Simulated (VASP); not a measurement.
# SiO2 (P1) in VASP: electric field gradients with PBE

Aim: the electric field gradients of SiO2 with PBE.

All numbers are computed with VASP 6.6.1; they aren't measurements. Logs are shortened: lines on timing, memory, paths and dates and some standing lists are left out, and cuts for length are marked.

## Step 1: The cell of the first run

The typed cell holds 24 atoms: a = 7.082 Å, b = 7.082 Å, c = 7.082 Å, α = 90.00°, β = 90.00°, γ = 90.00°.

## Step 2: Electric field gradients, PBE (atom 24 (O) moved by 0.15 Å)

INCAR reads:

```
ALGO = Normal
EDIFF = 1E-8
ENCUT = 520
GGA = PE
ISIF = 2
ISMEAR = -1
LASPH = T
LCHARG = F
LEFG = T
LREAL = Auto
LWAVE = F
NBANDS = 82
NELM = 100
PREC = Accurate
SIGMA = 0.02
```

KPOINTS reads:

```
k-points
0
Gamma
  3 3 3
```

POSCAR reads:

```
SiO2
1.0
    7.0817519600      0.0000000000      0.0000000000
    0.0000000000      7.0817519600      0.0000000000
    0.0000000000      0.0000000000      7.0817519600
Si O
8 16
Direct
    0.9771259885      0.5228740115      0.4771259885
    0.5228740115      0.4771259885      0.9771259885
    0.4771259885      0.9771259885      0.5228740115
    0.0228740115      0.0228740115      0.0228740115
    0.7141775776      0.7858224224      0.2141775776
    0.7858224224      0.2141775776      0.7141775776
    0.2141775776      0.7141775776      0.7858224224
    0.2858224224      0.2858224224      0.2858224224
    0.8607175071      0.3328254486      0.5326132099
    0.3607175071      0.1671745514      0.4673867901
    0.1392824929      0.8328254486      0.9673867901
    0.1671745514      0.4673867901      0.3607175071
    0.9673867901      0.1392824929      0.8328254486
    0.4673867901      0.3607175071      0.1671745514
    0.3328254486      0.5326132099      0.8607175071
    0.5326132099      0.8607175071      0.3328254486
    0.1541929604      0.1541929604      0.1541929604
    0.3458070396      0.8458070396      0.6541929604
    0.6541929604      0.3458070396      0.8458070396
    0.8458070396      0.6541929604      0.3458070396
    0.6392824929      0.6671745514      0.0326132099
    0.0326132099      0.6392824929      0.6671745514
    0.6671745514      0.0326132099      0.6392824929
    0.8540066479      0.9673867901      0.1392824929
```

Potentials or basis: VASP PAW PBE potentials, release 64 (Si, O).

Launch:

```console
$ cat potpaw_PBE.64/Si/POTCAR potpaw_PBE.64/O/POTCAR > POTCAR
$ mpirun -np 1 vasp_std > vasp.out
```

OUTCAR:

```text
EDIFF = 1E-8
   ENCUT = 520
   GGA = PE
   ISIF = 2
   ISMEAR = -1
   LASPH = T
   LREAL = Auto
   NELM = 100
   PREC = Accurate

 ion  position               nearest neighbor table
   1  0.977  0.523  0.477-  20 1.61  12 1.63   9 1.63  22 1.63   7 3.07   8 3.07   6 3.07
   2  0.523  0.477  0.977-  19 1.61  15 1.63  14 1.63  21 1.63   7 3.07   8 3.07   5 3.07
   3  0.477  0.977  0.523-  18 1.61  16 1.63  10 1.63  23 1.63   6 3.07   8 3.07   5 3.07
   4  0.023  0.023  0.023-  24 1.50  17 1.61  11 1.63  13 1.63   6 3.07   7 3.07   5 3.07
   5  0.714  0.786  0.214-  20 1.61  16 1.62  21 1.62  24 1.71   3 3.07   4 3.07   2 3.07
   6  0.786  0.214  0.714-  19 1.61  23 1.62   9 1.62  13 1.62   3 3.07   4 3.07   1 3.07
   7  0.214  0.714  0.786-  18 1.61  15 1.62  11 1.62  22 1.62   2 3.07   4 3.07   1 3.07
   8  0.286  0.286  0.286-  17 1.61  12 1.62  14 1.62  10 1.62   2 3.07   3 3.07   1 3.07
   9  0.861  0.333  0.533-   6 1.62   1 1.63
  10  0.361  0.167  0.467-   8 1.62   3 1.63
  11  0.139  0.833  0.967-   7 1.62   4 1.63
  12  0.167  0.467  0.361-   8 1.62   1 1.63
  13  0.967  0.139  0.833-   6 1.62   4 1.63
  14  0.467  0.361  0.167-   8 1.62   2 1.63
[... 8 lines left out ...]
  23  0.667  0.033  0.639-   6 1.62   3 1.63
  24  0.854  0.967  0.139-   4 1.50   5 1.71

  LATTYP: Found a simple cubic cell.
 ALAT       =     7.0817519600

  Lattice vectors:

 A1 = (   7.0817519600,   0.0000000000,   0.0000000000)
 A2 = (   0.0000000000,   7.0817519600,   0.0000000000)
 A3 = (   0.0000000000,   0.0000000000,   7.0817519600)

Analysis of symmetry for initial positions (statically):
=====================================================================
 Subroutine PRICEL returns:
 Original cell was already a primitive cell.

 Routine SETGRP: Setting up the symmetry group for a
 simple cubic supercell.

 Subroutine GETGRP returns: Found  1 space group operations
 (whereof  1 operations were pure point group operations)
 out of a pool of 48 trial point group operations.

The static configuration has the point symmetry C_1 .

Analysis of symmetry for dynamics (positions and initial velocities):
=====================================================================
 Subroutine PRICEL returns:
 Original cell was already a primitive cell.

 Routine SETGRP: Setting up the symmetry group for a
 simple cubic supercell.

[... 1302 lines left out ...]
  Direction    XX          YY          ZZ          XY          YZ          ZX
  --------------------------------------------------------------------------------------
  -------------------------------------------------------------------------------------
  Total        6.6904759      1.8076876      4.6443459      0.0145554     -0.3225147     -2.7764138
  in kB       30.1818225      8.1547722     20.9513981      0.0656617     -1.4549163    -12.5248532
  external PRESSURE =      19.7626642 kB  Pullay stress =       0.0000000 kB

 VOLUME and BASIS-vectors are now :
 -----------------------------------------------------------------------------
  energy-cutoff  :      520.00
  volume of cell :      355.16
      direct lattice vectors                 reciprocal lattice vectors
     7.081751960  0.000000000  0.000000000     0.141207996  0.000000000  0.000000000
     0.000000000  7.081751960  0.000000000     0.000000000  0.141207996  0.000000000
     0.000000000  0.000000000  7.081751960     0.000000000  0.000000000  0.141207996

 POSITION                                       TOTAL-FORCE (eV/Angst)
 -----------------------------------------------------------------------------------
      6.91976      3.70286      3.37889         0.057237     -0.023721      0.019546
      3.70286      3.37889      6.91976        -0.114454     -0.167666     -0.088123
      3.37889      6.91976      3.70286        -0.160334      0.123720      0.252716
      0.16199      0.16199      0.16199         3.713782      1.135197     -2.237716
      5.05763      5.56500      1.51675         1.129080      0.893148     -0.374618
      5.56500      1.51675      5.05763         0.195309     -0.016253      0.051156
[... 16 lines left out ...]
      4.72476      0.23096      4.52724        -0.041393     -0.041100     -0.045803
      6.04786      6.85079      0.98636        -5.848315     -2.765013      3.285816
 -----------------------------------------------------------------------------------
    total drift:                               -0.002476      0.000298     -0.000489

  FREE ENERGIE OF THE ION-ELECTRON SYSTEM (eV)
  ---------------------------------------------------
  free  energy   TOTEN  =      -189.3401337630 eV

  energy  without entropy=     -189.3401337630  energy(sigma->0) =     -189.34013376

 Electric field gradients (V/A^2)
---------------------------------------------------------------------
 ion       V_xx      V_yy      V_zz      V_xy      V_xz      V_yz
---------------------------------------------------------------------
   1      -0.024     0.048    -0.025     0.750    -0.747     0.648
   2      -0.082     0.695    -0.613     2.022     1.337    -0.374
   3      -0.428    -0.075     0.503    -1.264     0.688     1.927
   4     -11.216    11.844    -0.629   -11.979    20.629     8.191
   5      -4.375     9.661    -5.286     8.561    -1.887   -11.129
   6      -0.182     0.265    -0.083    -2.162    -2.982     2.902
[... 16 lines left out ...]
  23      22.033     2.786   -24.820    48.427    48.119    31.209
  24      15.201     7.747   -22.949    55.993   -39.834   -29.856
---------------------------------------------------------------------

 Electric field gradients after diagonalization (V/A^2)
 (convention: |V_zz| > |V_xx| > |V_yy|)
----------------------------------------------------------------------
 ion       V_xx      V_yy      V_zz     asymmetry (V_yy - V_xx)/ V_zz
----------------------------------------------------------------------
   1       0.776     0.655    -1.432       0.084
   2       2.482     0.111    -2.593       0.914
   3       2.206     0.432    -2.638       0.672
   4      17.041    14.966   -32.007       0.065
   5     -12.265    -6.442    18.707       0.311
   6      -3.283    -2.095     5.378       0.221
[... 16 lines left out ...]
  23     -54.935   -35.189    90.124       0.219
  24     -49.667   -39.758    89.425       0.111
----------------------------------------------------------------------

           NMR quadrupolar parameters

 Cq : quadrupolar parameter    Cq=e*Q*V_zz/h
 eta: asymmetry parameters     (V_yy - V_xx)/ V_zz
 Q  : nuclear electric quadrupole moment in mb (millibarn)
----------------------------------------------------------------------
 ion       Cq(MHz)       eta       Q (mb)
----------------------------------------------------------------------
   1      -0.003       0.084       1.000
   2      -0.006       0.914       1.000
   3      -0.006       0.672       1.000
   4      -0.077       0.065       1.000
   5       0.045       0.311       1.000
   6       0.013       0.221       1.000
[... 16 lines left out ...]
  23       0.218       0.219       1.000
  24       0.216       0.111       1.000
----------------------------------------------------------------------
```

OSZICAR:

```text
N       E                     dE             d eps       ncg     rms          rms(c)
DAV:   1     0.885629334873E+03    0.88563E+03   -0.65611E+04  2296   0.141E+03
DAV:   2    -0.140133210669E+03   -0.10258E+04   -0.99538E+03  2888   0.334E+02
DAV:   3    -0.214106908480E+03   -0.73974E+02   -0.73628E+02  2744   0.968E+01
DAV:   4    -0.215283559313E+03   -0.11767E+01   -0.11733E+01  2792   0.132E+01
DAV:   5    -0.215310331076E+03   -0.26772E-01   -0.26744E-01  2760   0.190E+00    0.413E+01
DAV:   6    -0.189315450493E+03    0.25995E+02   -0.11017E+02  2664   0.349E+01    0.192E+01
DAV:   7    -0.189332212390E+03   -0.16762E-01   -0.30121E+00  2936   0.545E+00    0.719E+00
DAV:   8    -0.189309632039E+03    0.22580E-01   -0.15717E-01  2728   0.183E+00    0.278E+00
DAV:   9    -0.189334229906E+03   -0.24598E-01   -0.79819E-02  2576   0.127E+00    0.549E-01
DAV:  10    -0.189338924883E+03   -0.46950E-02   -0.60393E-03  2632   0.308E-01    0.223E-01
DAV:  11    -0.189340062885E+03   -0.11380E-02   -0.10978E-03  2624   0.149E-01    0.442E-02
DAV:  12    -0.189340106663E+03   -0.43778E-04   -0.16518E-04  2768   0.664E-02    0.162E-02
DAV:  13    -0.189340128992E+03   -0.22329E-04   -0.38634E-05  2576   0.271E-02    0.193E-02
DAV:  14    -0.189340133688E+03   -0.46967E-05   -0.77556E-06  2608   0.151E-02    0.867E-03
DAV:  15    -0.189340133696E+03   -0.76107E-08   -0.32055E-06  2768   0.674E-03    0.304E-03
DAV:  16    -0.189340133771E+03   -0.75106E-07   -0.52931E-07  2576   0.396E-03    0.114E-03
DAV:  17    -0.189340133763E+03    0.80145E-08   -0.93639E-08  2760   0.144E-03
   1 F= -.18934013E+03 E0= -.18934013E+03  d E =-.478140E-12
```

Run time: 6.5 min. Hardware: 1 thread of Intel Xeon Platinum 8488C (Sapphire Rapids), shared host; peak memory 0.53 GiB.

Results:

```
Free energy                             : -189.3401 eV
Pressure                                : 2.0 GPa
Largest force                           : 7.256 eV/Å
Band gap on the k mesh                  : 5.70 eV (least direct gap 5.71 eV)
Largest electric field gradient by atom : Si -1.4, -2.6, -32.0, +18.7, +5.4, +5.9, +3.6 (each value once); O +90.5, +90.2, +87.0, +90.4, +89.6, +90.3, +90.7, +99.1, +100.7, +102.0, +93.5, +90.1, +89.4 (each value once) V/Å²
```

Forces on the atoms (eV/Å):
```
Si   0.057 -0.024  0.020
Si  -0.114 -0.168 -0.088
Si  -0.160  0.124  0.253
Si   3.714  1.135 -2.238
Si   1.129  0.893 -0.375
Si   0.195 -0.016  0.051
Si  -0.104  0.118  0.195
Si  -0.210 -0.137 -0.180
O   -0.028  0.027 -0.024
O    0.076 -0.050  0.025
O    0.352 -0.229 -0.359
O   -0.012  0.041  0.034
O   -0.086  0.106 -0.211
O    0.109  0.072 -0.025
O    0.083 -0.024  0.015
O    0.334  0.066 -0.342
O    0.481  0.378  0.102
O    0.102  0.024 -0.120
O   -0.031  0.038  0.038
O   -0.141  0.098 -0.071
O    0.168  0.361  0.116
O   -0.023 -0.026 -0.055
O   -0.041 -0.041 -0.046
O   -5.848 -2.765  3.286
```

Stress tensor (GPa, compression positive):
```
 3.02  0.01 -1.25
 0.01  0.82 -0.15
-1.25 -0.15  2.10
```

Electric field gradients, principal values (V/Å²):
```csv
atom,least,middle,greatest (by size)
1 Si,0.655,0.776,-1.432
2 Si,0.111,2.482,-2.593
3 Si,0.432,2.206,-2.638
4 Si,14.966,17.041,-32.007
5 Si,-6.442,-12.265,18.707
6 Si,-2.095,-3.283,5.378
7 Si,-1.754,-4.193,5.948
8 Si,-1.693,-1.882,3.575
9 O,-35.025,-55.454,90.479
10 O,-34.589,-55.601,90.189
11 O,-32.358,-54.676,87.034
12 O,-35.061,-55.375,90.437
13 O,-35.406,-54.198,89.604
14 O,-35.441,-55.025,90.466
15 O,-34.679,-55.589,90.268
16 O,-35.760,-54.959,90.719
17 O,-47.448,-51.642,99.089
18 O,-50.275,-50.428,100.702
19 O,-50.047,-50.676,100.723
20 O,-50.133,-51.864,101.996
21 O,-36.315,-57.188,93.503
22 O,-34.731,-55.349,90.080
23 O,-35.189,-54.935,90.124
24 O,-39.758,-49.667,89.425
```

Caveat: the cell differs from its parent crystal (atom 24 (O) moved by 0.15 Å); without QUAD_EFG the Cq values of the log hold for a quadrupole moment of 1 mb, not for the nuclei; an odd mesh through Γ misses points on the zone boundary, where band edges can lie; forces of over 1 eV/Å act on the atoms, so gaps and moduli don't describe the material at rest.
